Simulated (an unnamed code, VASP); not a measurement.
## One calculation of GaSb, two programs

```
CELL_PARAMETERS angstrom
0.03832 3.06588 3.06588
3.06588 0.03832 3.06588
3.10420 3.10420 0.00000
ATOMIC_POSITIONS crystal
Ga 0.00165 0.00165 0.99835
Sb 0.24835 0.24835 0.25165
```

Change from the starting cell: shear_xy strain +2.5%.

Alike in both runs: task single point; functional PBE; k mesh 8 × 8 × 8; occupations fermi-dirac, width 0.02 eV; no spin polarisation.

```csv
,VASP,unnamed code
version,VASP 6.6.1,unnamed code
potentials or method,"VASP PAW PBE potentials, release 64 (Ga_d, Sb)","plane waves, PAW"
plane-wave cutoff (eV),520,420
valence electrons in the cell,18,28
```

The unnamed code gave:

```
pressure (GPa)                                                : 2.0
traceless stress, the component that is largest in VASP (GPa) : -1.01
rms of the force components (eV/Å)                            : 0.016
```

Problem. What did VASP give for the same quantities?

Solution. Pressure (GPa): 2.1; traceless stress, the component that is largest in VASP (GPa): -1.01; rms of the force components (eV/Å): 0.016.

Atom by atom the forces differ by 0.000 eV/Å (rms over components). VASP's potentials hold 18 valence electrons a cell and the unnamed code's 28, so a difference there can come from the potentials and not from the codes.

Spin-orbit coupling is off throughout.
